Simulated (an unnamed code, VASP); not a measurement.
C: VASP beside the unnamed code

```
C
1.0
     4.54677    0.00000    0.00000
     0.00000    3.01861    0.00000
     0.00000    0.00000    5.37914
C
12
Direct
  0.24998 0.00000 0.03979
  0.75002 0.00000 0.53979
  0.74998 0.00000 0.03979
  0.25002 0.00000 0.53979
  0.00001 0.70575 0.64361
  0.99999 0.29425 0.14361
  0.50001 0.29425 0.64361
  0.49999 0.70575 0.14361
  0.50000 0.29421 0.93599
  0.50000 0.70579 0.43599
  0.00000 0.70579 0.93599
  0.00000 0.29421 0.43599
```

Alike in both runs: functional PBE; k mesh 4 × 6 × 4; occupations gaussian, width 0.1 eV; no spin polarisation.

The unnamed code relaxed the structure, and its values are those at the end. VASP's run is a single point on that final structure, the one shown.

|  | VASP | unnamed code |
| --- | --- | --- |
| version | VASP 6.6.1 | unnamed code |
| potentials or method | VASP PAW PBE potentials, release 64 (C) | scalar-relativistic, plane waves, PAW |
| plane-wave cutoff (eV) | 520 | 420 |
| valence electrons in the cell | 48 | 48 |

The unnamed code gave:

```
gap on the k mesh at the Fermi level (eV) : 1.16
least direct gap on the mesh (eV)         : 2.71
pressure (GPa)                            : 0.2
rms of the force components (eV/Å)        : 0.005
```

Problem. What did VASP give for the same quantities?

Solution. gap on the k mesh at the Fermi level (eV): 1.15; least direct gap on the mesh (eV): 2.71; pressure (GPa): 0.8; rms of the force components (eV/Å): 0.011.

Cost of the runs:

|  | VASP | unnamed code |
| --- | --- | --- |
| wall time | not given | 122 s |
| run on | 1 core | 1 thread |
| processor | Intel Xeon Platinum 8375C (Ice Lake) | Arm Neoverse V1 |
| launch command | `mpirun -np 1 vasp_std > vasp.out` | `dft run input.yaml --threads 1 --pin off --max-ram 2560MiB --backend cpu --events-out ev --progress --plain --runs-dir out` |

Each time is that of a single run on a shared host, so it is rough. The unnamed code's time covers its whole relaxation, of 14 steps. The unnamed code was a development build. These times show the scale of the cost.
